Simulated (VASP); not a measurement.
Here is a VASP 6.6.1 calculation.

File INCAR:

```
PREC = Accurate
ENCUT = 500
EDIFF = 1E-6
ISMEAR = 0
SIGMA = 0.02
LREAL = False
LASPH = True
NELM = 120
ALGO = Normal
ISIF = 2
LWAVE = False
LCHARG = True
GGA = PE
IVDW = 12
LELF = True
LVHAR = True
NBANDS = 11
GGA_COMPAT = False
```

KPOINTS

```
Automatic mesh
0
Gamma
  12 12 12
```

POSCAR

```
Si
1.0
    0.0000000000      2.6554242710      2.6554242710
    2.6554242710      0.0000000000      2.6554242710
    2.6554242710      2.6554242710      0.0000000000
Si
2
Direct
    0.7500000000      0.7500000000      0.7500000000
    0.5000000000      0.5000000000      0.5000000000
```

Potentials or basis: VASP PAW PBE potentials, release 64 (Si).

Command:

```sh
$ cat potpaw_PBE.64/Si/POTCAR > POTCAR
$ mpirun -np 1 vasp_std > vasp.out
```

What does it give for the pressure?

6.5 GPa.

What does it give for the band gap on the k mesh?

0.44 eV (least direct gap 2.59 eV).

Estimate the dispersion energy per atom.

-0.336 eV.

Caveat: the cell stands under pressure. PBE gaps usually lie below the measured ones, often by a third to a half.

Time and hardware: the PBE+D3(BJ) single point behind this (2 atoms in its input) needed 23 s of wall time on one MPI rank of Intel Xeon 8481C. The host was shared with other jobs.
